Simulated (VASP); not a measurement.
Si2HC2, 40 atoms in the cell. The cell holds a slab with vacuum, 40 atoms: a = 6.160 Å, b = 6.160 Å, c = 25.790 Å, α = 90.00°, β = 90.00°, γ = 120.00°. 

```yaml
Program: VASP 6.6.1
Task: single point
Functional: PBE
Potentials_or_basis: VASP PAW PBE potentials, release 64 (C, Si, H)
Cutoff: 520 eV
k_mesh: 4 × 4 × 1
Occupations: gaussian, width 0.02 eV
Spin: no spin polarisation
Dipole_correction: yes
Further_INCAR_settings: LREAL = Auto; ALGO = Normal; EDIFF = 1e-06; NBANDS = 94; NELMDL = -8
```

Potentials or basis: VASP PAW PBE potentials, release 64 (C, Si, H).

The run is started by

```bash
$ cat potpaw_PBE.64/C/POTCAR potpaw_PBE.64/Si/POTCAR potpaw_PBE.64/H/POTCAR > POTCAR
$ mpirun -np 1 vasp_std > vasp.out
```

Hardware: 1 thread of Intel Xeon 8259CL, with other jobs on the host.

Q: How long does it take, and how much memory?

A: Wall time 30 min on 1 thread of Intel Xeon 8259CL, with other jobs on the host, peak memory 0.95 GiB. Counts: scf iterations 31, k points 4.
